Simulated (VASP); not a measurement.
# SiRu (Pm-3m) in VASP: notebook, part 2 of 3

VASP 6.6.1. Earlier steps stand in the parts before.

### Step 3. Single point, PBEsol

This run uses another cell than the first one, of 12.03 Å³/atom.

Input file INCAR:

```
SYSTEM = SiRu
PREC = Accurate ; ENCUT = 500
EDIFF = 1E-6 ; ISMEAR = -1
SIGMA = 0.02 ; LREAL = .False.
LASPH = .True. ; NELM = 120
ALGO = Normal ; ISIF = 2
LWAVE = .False. ; LCHARG = .False.
GGA = PS ; NBANDS = 16
GGA_COMPAT = .False.
```

Input file KPOINTS:

```
regular mesh
0
Gamma
  14 14 14
  0 0 0
```

Input file POSCAR:

```
SiRu
1.0
    2.8866662573      0.0000000000      0.0000000000
    0.0000000000      2.8866662573      0.0000000000
    0.0000000000      0.0000000000      2.8866662573
Ru Si
1 1
Direct
    0.0000000000      0.0000000000      0.0000000000
    0.5000000000      0.5000000000      0.5000000000
```

Potentials or basis: VASP PAW PBE potentials, release 64 (Ru_pv, Si).

The run is started by

```
cat potpaw_PBE.64/Ru_pv/POTCAR potpaw_PBE.64/Si/POTCAR > POTCAR
mpirun -np 1 vasp_std > vasp.out
```

OUTCAR:

```text
SYSTEM = SiRu
   PREC = Accurate
   ENCUT = 500
   EDIFF = 1E-6
   ISMEAR = -1
   LREAL = .False.
   LASPH = .True.
   NELM = 120
   ISIF = 2
   GGA = PS

 ion  position               nearest neighbor table
   1  0.000  0.000  0.000-   2 2.50   2 2.50   2 2.50   2 2.50   2 2.50   2 2.50   2 2.50   2 2.50

   2  0.500  0.500  0.500-   1 2.50   1 2.50   1 2.50   1 2.50   1 2.50   1 2.50   1 2.50   1 2.50

  LATTYP: Found a simple cubic cell.
 ALAT       =     2.8866662573

  Lattice vectors:

 A1 = (   2.8866662573,   0.0000000000,   0.0000000000)
 A2 = (   0.0000000000,   2.8866662573,   0.0000000000)
 A3 = (   0.0000000000,   0.0000000000,   2.8866662573)

Analysis of symmetry for initial positions (statically):
=====================================================================
 Subroutine PRICEL returns:
 Original cell was already a primitive cell.

 Routine SETGRP: Setting up the symmetry group for a
 simple cubic supercell.

 Subroutine GETGRP returns: Found 48 space group operations
 (whereof 48 operations were pure point group operations)
 out of a pool of 48 trial point group operations.

The static configuration has the point symmetry O_h .

Analysis of symmetry for dynamics (positions and initial velocities):
=====================================================================
 Subroutine PRICEL returns:
 Original cell was already a primitive cell.

 Routine SETGRP: Setting up the symmetry group for a
 simple cubic supercell.

 Subroutine GETGRP returns: Found 48 space group operations
 (whereof 48 operations were pure point group operations)
 out of a pool of 48 trial point group operations.

The dynamic configuration has the point symmetry O_h .

 Subroutine INISYM returns: Found 48 space group operations
 (whereof 48 operations are pure point group operations),
 and found     1 'primitive' translations

----------------------------------------------------------------------------------------

                                     Primitive cell

  volume of cell :      24.0541

  direct lattice vectors                    reciprocal lattice vectors
     2.886666257  0.000000000  0.000000000     0.346420372  0.000000000  0.000000000
     0.000000000  2.886666257  0.000000000     0.000000000  0.346420372  0.000000000
     0.000000000  0.000000000  2.886666257     0.000000000  0.000000000  0.346420372

  length of vectors
     2.886666257  2.886666257  2.886666257     0.346420372  0.346420372  0.346420372

  position of ions in fractional coordinates (direct lattice)
     0.000000000  0.000000000  0.000000000
     0.500000000  0.500000000  0.500000000

  ion indices of the primitive-cell ions
   primitive index   ion index
                 1           1
                 2           2

----------------------------------------------------------------------------------------

 KPOINTS: regular mesh

Automatic generation of k-mesh.
 Grid dimensions read from file:
 generate k-points for:   14   14   14

 Generating k-lattice:

  Cartesian coordinates                     Fractional coordinates (reciprocal lattice)
     0.024744312  0.000000000  0.000000000     0.071428571  0.000000000  0.000000000
     0.000000000  0.024744312  0.000000000     0.000000000  0.071428571  0.000000000
     0.000000000  0.000000000  0.024744312     0.000000000  0.000000000  0.071428571

  Length of vectors
     0.024744312  0.024744312  0.024744312

  Shift w.r.t. Gamma in fractional coordinates (k-lattice)
     0.000000000  0.000000000  0.000000000

 Subroutine IBZKPT returns following result:
 ===========================================

 Found    120 irreducible k-points:

 Following reciprocal coordinates:
            Coordinates               Weight
  0.000000  0.000000  0.000000      1.000000
  0.071429  0.000000  0.000000      6.000000
  0.142857  0.000000  0.000000      6.000000
  0.214286  0.000000  0.000000      6.000000
  0.285714  0.000000  0.000000      6.000000
  0.357143  0.000000  0.000000      6.000000
[... 16 lines left out ...]
  0.285714  0.214286  0.000000     24.000000
  0.357143  0.214286  0.000000     24.000000
 [... further k-points ...]
   k-points           NKPTS =    120   k-points in BZ     NKDIM =    120   number of bands    NBANDS=     16
   number of dos      NEDOS =    301   number of ions     NIONS =      2
   total plane-waves  NPLWV =  13824
   dimension x,y,z NGX =    24 NGY =   24 NGZ =   24
   dimension x,y,z NGXF=    48 NGYF=   48 NGZF=   48
   ions per type =               1   1
   NGX,Y,Z   is equivalent  to a cutoff of  13.82, 13.82, 13.82 a.u.
   NGXF,Y,Z  is equivalent  to a cutoff of  27.64, 27.64, 27.64 a.u.
 SYSTEM =  SiRu
   PREC   = accura    normal or accurate (medium, high low for compatibility)
   ISTART =      0    job   : 0-new  1-cont  2-samecut
   ICHARG =      2    charge: 1-file 2-atom 10-const
   ISPIN  =      1    spin polarized calculation?
   LNONCOLLINEAR =      F non collinear calculations
   LSORBIT =      F    spin-orbit coupling
   LASPH  =      T    aspherical Exc in radial PAW
   ENCUT  =  500.0 eV  36.75 Ry    6.06 a.u.   5.26  5.26  5.26*2*pi/ulx,y,z
   NELM   =    120;   NELMIN=  2; NELMDL= -5     # of ELM steps
   EDIFF  = 0.1E-05   stopping-criterion for ELM
   LREAL  =      F    real-space projection
   EDIFFG = 0.1E-04   stopping-criterion for IOM
   NSW    =      0    number of steps for IOM
   IBRION =     -1    ionic relax: 0-MD 1-quasi-New 2-CG
   NFREE  =      0    steps in history (QN), initial steepest desc. (CG)
   ISIF   =      2    stress and relaxation
   ISYM   =      2    0-nonsym 1-usesym 2-fastsym
   POTIM  = 0.5000    time-step for ionic-motion
   TEBEG  =    0.0;   TEEND  =   0.0 temperature during run
   PSTRESS=    0.0 pullay stress
   NELECT =      18.0000    total number of electrons
   NUPDOWN=      -1.0000    fix difference up-down
   EMIN   =  10.00;   EMAX   =-10.00  energy-range for DOS
   EFERMI =   0.00;   METHOD = LEGACY
   ISMEAR =    -1;   SIGMA  =   0.02  broadening in eV -4-tet -1-fermi 0-gaus
   EFERMI_NEDOS =   21; number of points for ismear=-14 and -15
   IALGO  =     38    algorithm
   IMIX   =      4    mixing-type and parameters
     AMIX     =   0.40;   BMIX     =  1.00
     AMIX_MAG =   1.60;   BMIX_MAG =  1.00
  volume/ion in A,a.u.               =      12.03        81.16
  Fermi-wavevector in a.u.,A,eV,Ry     =   1.486286  2.808674 30.055902  2.209046
  Thomas-Fermi vector in A             =   2.599591
   LORBIT       =      0    0 simple, 1 ext, 2 COOP (PROOUT), +10 PAW based schemes
   GGA     = PS    functional components
   LHFCALC =     F    Hartree Fock is set to
   AEXX    =    0.0000 exact exchange contribution
   IVDW    =     0    specifies the selected vdW correction
   LEPSILON=     F    determine dielectric tensor
   LRPA    =     F    only Hartree local field effects (RPA)
 non-spin polarized calculation
  energy-cutoff  :      500.00
  volume of cell :       24.05
 maximum number of plane-waves:       624
 NGX is ok and might be reduce to    24
   NGX = 11   NGY = 11   NGZ = 11

 number of electron      18.0000002 magnetization

 Free energy of the ion-electron system (eV)
  ---------------------------------------------------
  ext. energy  EPLUGINS =         0.00000000
  ---------------------------------------------------
  free energy    TOTEN  =       -17.33566218 eV

  energy without entropy =      -17.33530558  energy(sigma->0) =      -17.33548388

 E-fermi :  13.9805     XC(G=0): -13.5160

 val. band max:       13.9310736290   @ k =   0.5000   0.4286   0.3571
 cond. band min:      13.9950254681   @ k =   0.5000   0.3571   0.2857
 fundamental gap:      0.0639518391
 Fermi energy:        13.9805235733

 k-point     1 :       0.0000    0.0000    0.0000
  band No.  band energies     occupation
      1     -28.9691      2.00000
      2     -28.9691      2.00000
      3     -28.9691      2.00000
      4       0.3922      2.00000
      5       8.4703      2.00000
      6       8.4703      2.00000
[... 8 lines left out ...]
     15      24.7297      0.00000
     16      25.9314      0.00000
[... 419 lines left out ...]
 k-point    24 :       0.3571    0.2143    0.0000
  band No.  band energies     occupation
      1     -29.2124      2.00000
      2     -29.0659      2.00000
      3     -28.9348      2.00000
      4       3.3174      2.00000
      5       7.3231      2.00000
      6       9.3469      2.00000
[... 8 lines left out ...]
     15      24.7406      0.00000
     16      26.2342      0.00000

 [... further k-points ...]

------------------------ aborting loop because EDIFF is reached ----------------------------------------

  FORCE on cell =-STRESS in cart. coord.  units (eV):
  Direction    XX          YY          ZZ          XY          YZ          ZX
  --------------------------------------------------------------------------------------
  -------------------------------------------------------------------------------------
  Total        1.0751199      1.0751199      1.0751199      0.0000000     -0.0000000      0.0000000
  in kB       71.6106722     71.6106722     71.6106722      0.0000000     -0.0000000      0.0000000
  external PRESSURE =      71.6106722 kB  Pullay stress =       0.0000000 kB

 VOLUME and BASIS-vectors are now :
 -----------------------------------------------------------------------------
  energy-cutoff  :      500.00
  volume of cell :       24.05
      direct lattice vectors                 reciprocal lattice vectors
     2.886666257  0.000000000  0.000000000     0.346420372  0.000000000  0.000000000
     0.000000000  2.886666257  0.000000000     0.000000000  0.346420372  0.000000000
     0.000000000  0.000000000  2.886666257     0.000000000  0.000000000  0.346420372

 POSITION                                       TOTAL-FORCE (eV/Angst)
 -----------------------------------------------------------------------------------
      0.00000      0.00000      0.00000         0.000000      0.000000      0.000000
      1.44333      1.44333      1.44333         0.000000      0.000000      0.000000
 -----------------------------------------------------------------------------------
    total drift:                               -0.000000      0.000000      0.000000

  FREE ENERGIE OF THE ION-ELECTRON SYSTEM (eV)
  ---------------------------------------------------
  free  energy   TOTEN  =       -17.3356621777 eV

  energy  without entropy=      -17.3353055769  energy(sigma->0) =      -17.33548388
```

stdout:

```text
POSCAR found type information on POSCAR RuSi
 POSCAR found :  2 types and       2 ions
 scaLAPACK will be used
 -----------------------------------------------------------------------------
|                                                                             |
|                                                                             |
|     You enforced a specific xc type in the INCAR file but a different       |
|     I HOPE YOU KNOW WHAT YOU ARE DOING!                                     |
|                                                                             |
 -----------------------------------------------------------------------------

 LDA part: xc-table for (Slater+PW92), standard interpolation
 POSCAR, INCAR and KPOINTS ok, starting setup
 FFT: planning ... GRIDC
 FFT: planning ... GRID_SOFT
 FFT: planning ... GRID
 WAVECAR not read
 entering main loop
```

Run time: 14 s. Hardware: 1 thread of Intel Xeon 6975P-C (Granite Rapids), shared host; peak memory 0.16 GiB.

Results:

```
Free energy            : -17.3357 eV
Pressure               : 7.2 GPa
Band gap on the k mesh : zero (bands 9 and 10 overlap by 1.01 eV)
```

Levels at points of the mesh, in eV from the Fermi level:
| k point | band 6 | band 7 | band 8 | band 9 | band 10 | band 11 | band 12 | band 13 |
| --- | --- | --- | --- | --- | --- | --- | --- | --- |
| (0.00, 0.00, 0.00) | -5.51 | -1.03 | -1.03 | -1.03 | 2.60 | 2.60 | 2.60 | 9.44 |
| (0.50, 0.00, 0.00) | -4.47 | -3.58 | -3.58 | -0.67 | 1.15 | 5.21 | 9.13 | 9.13 |
| (0.50, 0.50, 0.00) | -4.47 | -4.47 | -2.71 | -2.71 | 0.63 | 3.49 | 4.50 | 6.02 |
| (0.50, 0.50, 0.50) | -7.49 | -3.20 | 0.74 | 0.74 | 2.68 | 2.68 | 2.68 | 6.63 |

Caveat: the cell stands under pressure; the PAW data sets were made with another functional, which shifts forces and pressure a little.

### Step 4. Single point, PBEsol

This run uses another cell than the first one, of 12.40 Å³/atom.

Input file INCAR:

```
PREC     = Accurate       # precision mode
ENCUT    = 500            # plane-wave cutoff, eV
EDIFF    = 1E-6           # SCF threshold, eV
ISMEAR   = -1             # smearing method
SIGMA    = 0.02           # smearing width, eV
LREAL    = F              # projectors in reciprocal space
LASPH    = T              # aspherical terms in the spheres
NELM     = 120            # most SCF steps
ALGO     = Normal         # electronic algorithm
ISIF     = 2              # what is computed and relaxed
LWAVE    = F              # write WAVECAR
LCHARG   = T              # write CHGCAR
GGA      = PS             # functional
LELF     = T              # ELF
LVHAR    = T            
NBANDS   = 16             # bands
GGA_COMPAT= F
```

Input file KPOINTS:

```
regular mesh
0
Gamma
  14 14 14
```

Input file POSCAR:

```
SiRu
1.0
    2.9161240700      0.0000000000      0.0000000000
    0.0000000000      2.9161240700      0.0000000000
    0.0000000000      0.0000000000      2.9161240700
Ru Si
1 1
Direct
    0.0000000000      0.0000000000      0.0000000000
    0.5000000000      0.5000000000      0.5000000000
```

The run is started by

```
cat potpaw_PBE.64/Ru_pv/POTCAR potpaw_PBE.64/Si/POTCAR > POTCAR
mpirun -np 1 vasp_std > vasp.out
```

It took 13 s on 1 thread of Intel Xeon 6975P-C (Granite Rapids), shared host; peak memory 0.17 GiB.

Results (log left out):

```yaml
Free_energy: -17.3482 eV
Pressure: -1.7 GPa
Band_gap_on_the_k_mesh: zero (bands 9 and 10 overlap by 0.96 eV)
```

Levels at points of the mesh, in eV from the Fermi level:
```
           k point  band 6  band 7  band 8  band 9  band 10  band 11  band 12  band 13
(0.00, 0.00, 0.00)   -5.23   -0.95   -0.95   -0.95     2.58     2.58     2.58     9.37
(0.50, 0.00, 0.00)   -4.24   -3.40   -3.40   -0.61     1.12     5.36     8.86     8.86
(0.50, 0.50, 0.00)   -4.33   -4.33   -2.55   -2.55     0.62     3.28     4.37     5.91
(0.50, 0.50, 0.50)   -7.19   -3.25    0.73    0.73     2.71     2.71     2.71     6.42
```

Caveat: the PAW data sets were made with another functional, which shifts forces and pressure a little.

(Continued in part 3 of 3.)
